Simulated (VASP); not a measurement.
## La: single point with PBE

La:

```xyz
3
Lattice="5.9458 0.0000 0.0000 -2.9729 5.1492 0.0000 0.0000 0.0000 3.6256" Properties=species:S:1:pos:R:3 pbc="T T T"
La    0.0000    0.0000    0.0000
La    0.0000    3.4328    1.8128
La    2.9729    1.7164    1.8128
```

This isn't the form of La at room conditions, which is double hcp.

```yaml
Program: VASP 6.6.1
Task: single point
Functional: PBE
Potentials_or_basis: VASP PAW PBE potentials, release 64 (La)
Cutoff: 520 eV
k_mesh: 6 × 6 × 9
Occupations: fermi-dirac, width 0.08 eV
Spin: no spin polarisation
```

```yaml
Pressure: 0.2 GPa
Band_gap_on_the_k_mesh: zero (an odd number of electrons rules out a gap without spin polarisation)
```

Levels at points of the mesh, in eV from the Fermi level:
```tsv
k point	band 15	band 16	band 17	band 18	band 19	band 20
(0.00, 0.00, 0.00)	0.38	0.59	0.59	0.60	0.60	1.03
(0.50, 0.00, 0.00)	-1.25	-0.09	-0.05	0.15	0.41	1.27
```

It took 3.1 min on 1 thread of Oxide Virtual Turin-like Processor, on a shared host, peak memory 0.25 GiB.

Caveat: spin-orbit coupling is left out, which moves the levels of the heavy elements.
